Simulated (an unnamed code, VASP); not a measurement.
**Two plane-wave programs on SiO2**

```
Si O
1.0
     0.00000    2.26417    2.26417
     2.26417    0.00000    2.26417
     2.26417    2.26417    0.00000
Si O
1 2
Direct
  0.00000 0.00000 0.00000
  0.25000 0.25000 0.25000
  0.75000 0.75000 0.75000
```

Alike in both runs: task single point; functional PBE; k mesh 6 × 6 × 6; occupations gaussian, width 0.05 eV; no spin polarisation.

```csv
,VASP,unnamed code
version,VASP 6.6.1,unnamed code
potentials or method,"VASP PAW PBE potentials, release 64 (Si, O)",plane waves
plane-wave cutoff (eV),600,420
valence electrons in the cell,16,16
```

```csv
,VASP,unnamed code,unnamed code less VASP
gap on the k mesh at the Fermi level (eV),2.06,2.09,+0.027
pressure (GPa),10.0,9.9,-0.02
```

Time and hardware:

|  | VASP | unnamed code |
| --- | --- | --- |
| wall time | not given | 2 s |
| run on | 1 core | 4 threads |
| processor | Intel Xeon 8259CL | not recorded |
| launch command | `mpirun -np 1 vasp_std > vasp.out` | `dft run input.yaml --threads 4 --pin off --max-ram 3686MiB --backend cpu --events-out ev --progress --plain --runs-dir out` |

Each run was timed once on a host shared with other jobs, which can slow it. A time includes anything else that the run computed. The unnamed code was a development build. These times show the scale of the cost.
